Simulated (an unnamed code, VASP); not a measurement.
## Se: VASP beside the unnamed code

```
Se
1.0
     0.00000    3.28897    3.28897
     3.28897    0.00000    3.28897
     3.28897    3.28897    0.00000
Se
2
Direct
  0.12500 0.12500 0.12500
  0.87500 0.87500 0.87500
```

Alike in both runs: task single point; functional PBE; k mesh 10 × 10 × 10; occupations fermi-dirac, width 0.1 eV; no spin polarisation.

|  | VASP | unnamed code |
| --- | --- | --- |
| version | VASP 6.6.1 | unnamed code |
| potentials or method | VASP PAW PBE potentials, release 64 (Se) | plane waves (420 eV) with PAW, scalar-relativistic |
| plane-wave cutoff (eV) | 520 | 420 |
| valence electrons in the cell | 12 | 32 |

```tsv
	VASP	unnamed code	unnamed code less VASP
pressure (GPa)	-3.5	-3.5	0.00
```

With one functional, cell and mesh, what is left measures potentials, basis and numerics. VASP's potentials hold 12 valence electrons a cell and the unnamed code's 32, so a difference there can come from the potentials and not from the codes.

Cost of the runs:

|  | VASP | unnamed code |
| --- | --- | --- |
| wall time | not given | 4.5 s |
| run on | 1 core | 1 thread |
| processor | Intel Xeon 8259CL | Intel Xeon Platinum 8259CL (Skylake/Cascade Lake) |
| launch command | `mpirun -np 1 vasp_std > vasp.out` | `dft run input.yaml --threads 1 --pin off --max-ram 3584MiB --backend cpu --events-out ev --progress --plain --runs-dir out` |

Each run was timed once on a shared host, so it is rough. A run may also have computed things that aren't shown. The unnamed code was a development build.
